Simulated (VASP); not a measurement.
Here is a VASP 6.6.1 calculation.

INCAR

```
SYSTEM = Ta2F
PREC = Accurate
ENCUT = 600
EDIFF = 1E-6
ISMEAR = 0
SIGMA = 0.2
LREAL = .False.
LASPH = .True.
NELM = 120
ALGO = Normal
ISIF = 2
LWAVE = .False.
LCHARG = .False.
GGA = PE
NBANDS = 38
GGA_COMPAT = .False.
```

KPOINTS

```
regular mesh
0
Gamma
  4 4 4
  0 0 0
```

Contents of POSCAR:

```
Ta2F
1.0
    0.0000000000      3.8815610940      3.8815610940
    3.8815610940      0.0000000000      3.8815610940
    3.8815610940      3.8815610940      0.0000000000
Ta F
4 2
Direct
    0.1250000000      0.1250000000      0.1250000000
    0.6250000000      0.1250000000      0.1250000000
    0.1250000000      0.1250000000      0.6250000000
    0.1250000000      0.6250000000      0.1250000000
    0.5000000000      0.5000000000      0.5000000000
    0.7500000000      0.7500000000      0.7500000000
```

Potentials or basis: VASP PAW PBE potentials, release 64 (Ta_pv, F).

The run is started by

```console
$ cat potpaw_PBE.64/Ta_pv/POTCAR potpaw_PBE.64/F/POTCAR > POTCAR
$ mpirun -np 1 vasp_std > vasp.out
```

Predict the pressure.

0.0 GPa.

Estimate the band gap on the k mesh.

zero (bands 29 and 30 overlap by 0.66 eV).

Caveat: spin-orbit coupling is left out, which moves the levels of the heavy elements.

Timing: the PBE single point behind this (6 atoms in its input) took 42 s of wall time on one MPI rank of Intel Xeon 8481C. The host was shared, so the time is rough.
